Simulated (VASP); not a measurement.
# MoH3 (Pm-3m) in VASP: relaxation of cell and atoms with PBE

Aim: the relaxation of cell and atoms of MoH3 with PBE.

Program: VASP 6.6.1. These are calculated values, not measurements. Logs are shortened: lines on timing, memory, paths and dates and some standing lists are left out, and cuts for length are marked.

### Step 1. The cell of the first run

The structure is cubic, space group Pm-3m (No. 221). The conventional cell has a = 3.561 Å, b = 3.561 Å, c = 3.561 Å, α = 90.00°, β = 90.00°, γ = 90.00°. H (site symmetry 4/mmm) has 2 Mo at 1.78 Å within 2.4 Å. Within 2.4 Å of Mo (site symmetry m-3m) lie 6 H at 1.78 Å.

The cell was generated, and may not be a known phase.

### Step 2. Relaxation of cell and atoms, PBE

INCAR

```
ALGO     = Normal         # electronic algorithm
EDIFF    = 1E-7           # SCF threshold, eV
EDIFFG   = -0.08          # ionic threshold
ENCUT    = 500            # plane-wave cutoff, eV
GGA      = PE             # functional
GGA_COMPAT= F            
IBRION   = 2              # ionic algorithm
ISIF     = 3              # what is computed and relaxed
ISMEAR   = 0              # smearing method
LASPH    = T              # aspherical terms in the spheres
LCHARG   = F              # write CHGCAR
LREAL    = F              # projectors in reciprocal space
LWAVE    = F              # write WAVECAR
NELM     = 120            # most SCF steps
NELMIN   = 4            
NSW      = 36             # ionic steps
PREC     = Accurate       # precision mode
SIGMA    = 0.15           # smearing width, eV
```

KPOINTS

```
k-points
0
Gamma
  4 4 4
```

POSCAR

```
MoH3
1.0
    3.5609622300      0.0000000000      0.0000000000
    0.0000000000      3.5609622300      0.0000000000
    0.0000000000      0.0000000000      3.5609622300
H Mo
3 1
Direct
    0.0000000000      0.5000000000      0.5000000000
    0.5000000000      0.0000000000      0.5000000000
    0.5000000000      0.5000000000      0.0000000000
    0.5000000000      0.5000000000      0.5000000000
```

Potentials or basis: VASP PAW PBE potentials, release 64 (H, Mo_sv).

Started as:

```bash
$ cat potpaw_PBE.64/H/POTCAR potpaw_PBE.64/Mo_sv/POTCAR > POTCAR
$ mpirun -np 1 vasp_std > vasp.out
```

OUTCAR:

```text
EDIFF = 1E-7
   EDIFFG = -0.08
   ENCUT = 500
   GGA = PE
   IBRION = 2
   ISIF = 3
   ISMEAR = 0
   LASPH = T
   LREAL = F
   NELM = 120
   NELMIN = 4
   NSW = 36
   PREC = Accurate

 ion  position               nearest neighbor table
   1  0.000  0.500  0.500-   4 1.78   4 1.78
   2  0.500  0.000  0.500-   4 1.78   4 1.78
   3  0.500  0.500  0.000-   4 1.78   4 1.78
   4  0.500  0.500  0.500-   1 1.78   2 1.78   3 1.78   3 1.78   2 1.78   1 1.78

  LATTYP: Found a simple cubic cell.
 ALAT       =     3.5609622300

  Lattice vectors:

 A1 = (   3.5609622300,   0.0000000000,   0.0000000000)
 A2 = (   0.0000000000,   3.5609622300,   0.0000000000)
 A3 = (   0.0000000000,   0.0000000000,   3.5609622300)

Analysis of symmetry for initial positions (statically):
=====================================================================
 Subroutine PRICEL returns:
 Original cell was already a primitive cell.

 Routine SETGRP: Setting up the symmetry group for a
 simple cubic supercell.

 Subroutine GETGRP returns: Found 48 space group operations
 (whereof 48 operations were pure point group operations)
 out of a pool of 48 trial point group operations.

The static configuration has the point symmetry O_h .

Analysis of symmetry for dynamics (positions and initial velocities):
=====================================================================
 Subroutine PRICEL returns:
 Original cell was already a primitive cell.

 Routine SETGRP: Setting up the symmetry group for a
 simple cubic supercell.

 Subroutine GETGRP returns: Found 48 space group operations
 (whereof 48 operations were pure point group operations)
 out of a pool of 48 trial point group operations.

The dynamic configuration has the point symmetry O_h .

 Subroutine INISYM returns: Found 48 space group operations
 (whereof 48 operations are pure point group operations),
 and found     1 'primitive' translations

----------------------------------------------------------------------------------------

[... 147 lines left out ...]
      direct lattice vectors                 reciprocal lattice vectors
     3.560962230  0.000000000  0.000000000     0.280822973  0.000000000  0.000000000
     0.000000000  3.560962230  0.000000000     0.000000000  0.280822973  0.000000000
     0.000000000  0.000000000  3.560962230     0.000000000  0.000000000  0.280822973

 POSITION                                       TOTAL-FORCE (eV/Angst)
 -----------------------------------------------------------------------------------
      0.00000      1.78048      1.78048         0.000000      0.000000      0.000000
      1.78048      0.00000      1.78048         0.000000      0.000000      0.000000
      1.78048      1.78048      0.00000         0.000000      0.000000      0.000000
      1.78048      1.78048      1.78048         0.000000      0.000000      0.000000
 -----------------------------------------------------------------------------------
    total drift:                                0.000000      0.000000      0.000000

  FREE ENERGIE OF THE ION-ELECTRON SYSTEM (eV)
  ---------------------------------------------------
  free  energy   TOTEN  =       -17.7964129611 eV

  energy  without entropy=      -17.7394884791  energy(sigma->0) =      -17.76795072

--------------------------------------- Ionic step        2  -------------------------------------------

 number of electron      17.0000007 magnetization

 Free energy of the ion-electron system (eV)
  ---------------------------------------------------
  ext. energy  EPLUGINS =         0.00000000
  ---------------------------------------------------
  free energy    TOTEN  =       -17.80146974 eV

  energy without entropy =      -17.74615189  energy(sigma->0) =      -17.77381082

 E-fermi :   1.9228     XC(G=0):  -9.0113

 val. band max:        1.8895198756   @ k =   0.2500   0.2500   0.2500
 cond. band min:       1.9336379781   @ k =   0.5000   0.2500   0.2500
 fundamental gap:      0.0441181025
 Fermi energy:         1.9228376670

 k-point     1 :       0.0000    0.0000    0.0000
  band No.  band energies     occupation
      1     -59.2313      2.00000
      2     -33.2418      2.00000
      3     -33.2418      2.00000
      4     -33.2418      2.00000
      5      -4.9933      2.00000
      6      -3.5955      2.00000
      7      -3.5955      2.00000
      8       2.8320      0.00000
      9       2.8320      0.00000
     10       2.8320      0.00000
     11      10.5191      0.00000
     12      10.5191      0.00000
[... 121 lines left out ...]
 k-point    10 :       0.5000    0.5000    0.5000
  band No.  band energies     occupation
      1     -59.2144      2.00000
      2     -33.3419      2.00000
      3     -33.3419      2.00000
      4     -33.3419      2.00000
      5       0.4139      2.00000
      6       0.4139      2.00000
      7       0.4139      2.00000
      8       0.8464      2.00000
      9       0.8464      2.00000
     10       0.8464      2.00000
     11       2.7481      0.00000
     12       2.7481      0.00000

------------------------ aborting loop because EDIFF is reached ----------------------------------------

  FORCE on cell =-STRESS in cart. coord.  units (eV):
  Direction    XX          YY          ZZ          XY          YZ          ZX
  --------------------------------------------------------------------------------------
  -------------------------------------------------------------------------------------
  Total       -0.1114817     -0.1114817     -0.1114817     -0.0000000     -0.0000000      0.0000000
  in kB       -4.0242560     -4.0242560     -4.0242560     -0.0000000     -0.0000000      0.0000000
  external PRESSURE =      -4.0242560 kB  Pullay stress =       0.0000000 kB

 VOLUME and BASIS-vectors are now :
 -----------------------------------------------------------------------------
  energy-cutoff  :      500.00
  volume of cell :       44.38
      direct lattice vectors                 reciprocal lattice vectors
     3.540594683  0.000000000 -0.000000000     0.282438429  0.000000000 -0.000000000
    -0.000000000  3.540594683 -0.000000000    -0.000000000  0.282438429  0.000000000
     0.000000000 -0.000000000  3.540594683     0.000000000  0.000000000  0.282438429

 POSITION                                       TOTAL-FORCE (eV/Angst)
 -----------------------------------------------------------------------------------
      0.00000      1.77030      1.77030         0.000000      0.000000      0.000000
      1.77030      0.00000      1.77030         0.000000      0.000000      0.000000
      1.77030      1.77030     -0.00000         0.000000      0.000000      0.000000
      1.77030      1.77030      1.77030        -0.000000     -0.000000      0.000000
 -----------------------------------------------------------------------------------
    total drift:                                0.000000      0.000000      0.000000

  FREE ENERGIE OF THE ION-ELECTRON SYSTEM (eV)
  ---------------------------------------------------
  free  energy   TOTEN  =       -17.8014697409 eV

  energy  without entropy=      -17.7461518899  energy(sigma->0) =      -17.77381082

 reached required accuracy - stopping structural energy minimisation
```

OSZICAR:

```text
N       E                     dE             d eps       ncg     rms          rms(c)
DAV:   1     0.100248612892E+03    0.10025E+03   -0.10114E+04   280   0.122E+03
DAV:   2    -0.176664689700E+02   -0.11792E+03   -0.11581E+03   280   0.322E+02
DAV:   3    -0.202321556031E+02   -0.25657E+01   -0.24043E+01   292   0.467E+01
[... 17 lines left out ...]
DAV:   5    -0.178014648354E+02    0.29310E-04   -0.10148E-04   248   0.103E-01    0.121E-02
DAV:   6    -0.178014676161E+02   -0.27806E-05   -0.26440E-05   248   0.407E-02    0.116E-02
DAV:   7    -0.178014698826E+02   -0.22665E-05   -0.14499E-06   272   0.103E-02    0.250E-03
DAV:   8    -0.178014697633E+02    0.11928E-06   -0.12841E-07   148   0.276E-03    0.384E-04
DAV:   9    -0.178014697409E+02    0.22417E-07   -0.36243E-08   136   0.140E-03
   2 F= -.17801470E+02 E0= -.17773811E+02  d E =-.505678E-02
```

CONTCAR:

```text
MoH3
   1.00000000000000
     3.5405946833952640    0.0000000000000000   -0.0000000000000000
    -0.0000000000000000    3.5405946833952640   -0.0000000000000000
     0.0000000000000000   -0.0000000000000000    3.5405946833952640
  H               Mo
     3     1
Direct
     0.0000000000000000    0.5000000000000000    0.5000000000000000
     0.5000000000000000    0.0000000000000000    0.5000000000000000
     0.5000000000000000    0.5000000000000000    0.0000000000000000
     0.5000000000000000    0.5000000000000000    0.5000000000000000

  0.00000000E+00  0.00000000E+00  0.00000000E+00
  0.00000000E+00  0.00000000E+00  0.00000000E+00
  0.00000000E+00  0.00000000E+00  0.00000000E+00
  0.00000000E+00  0.00000000E+00  0.00000000E+00
```

Run time: 15 s. Hardware: 1 thread of Intel Xeon 8481C, shared host; peak memory 0.16 GiB.

Results:

```yaml
Free_energy: -17.8015 eV
Relaxed_volume: 11.10 Å³/atom
Relaxed_cell: a = 3.541 Å, b = 3.541 Å, c = 3.541 Å, α = 90.00°, β = 90.00°, γ = 90.00°
Space_group_after_relaxing_to_0.1_Å: Pm-3m (No. 221)
Energy_gained_by_relaxing: 1.3 meV/atom
Ionic_steps: 2
Pressure_after_relaxing: -0.4 GPa
Band_gap_on_the_k_mesh: zero (an odd number of electrons rules out a gap without spin polarisation)
```

Step by step:
| step | energy change (eV) | largest force (eV/Å) | pressure (GPa) | volume (Å³) |
| --- | --- | --- | --- | --- |
| 1 | 0.0000 | 0.0000 | -1.68 | 45.15 |
| 2 | -0.0051 | 0.0000 | -0.40 | 44.38 |

Final structure:
```cif
data_structure
_symmetry_space_group_name_H-M 'P 1'
_symmetry_Int_Tables_number 1
_cell_length_a 3.5406
_cell_length_b 3.5406
_cell_length_c 3.5406
_cell_angle_alpha 90.000
_cell_angle_beta 90.000
_cell_angle_gamma 90.000
_cell_volume 44.38
loop_
_atom_site_label
_atom_site_type_symbol
_atom_site_fract_x
_atom_site_fract_y
_atom_site_fract_z
_atom_site_occupancy
H1 H 0.00000 0.50000 0.50000 1
H2 H 0.50000 0.00000 0.50000 1
H3 H 0.50000 0.50000 0.00000 1
Mo1 Mo 0.50000 0.50000 0.50000 1
```

Caveat: the k points lie up to 0.44 Å⁻¹ apart in the final cell, too coarse for converged energies and pressures of a metal; an odd number of electrons without spin polarisation forces a metal; a magnetic or distorted state may lie lower.

The gap in the log of VASP goes by the Fermi energy; the results here count the filled bands.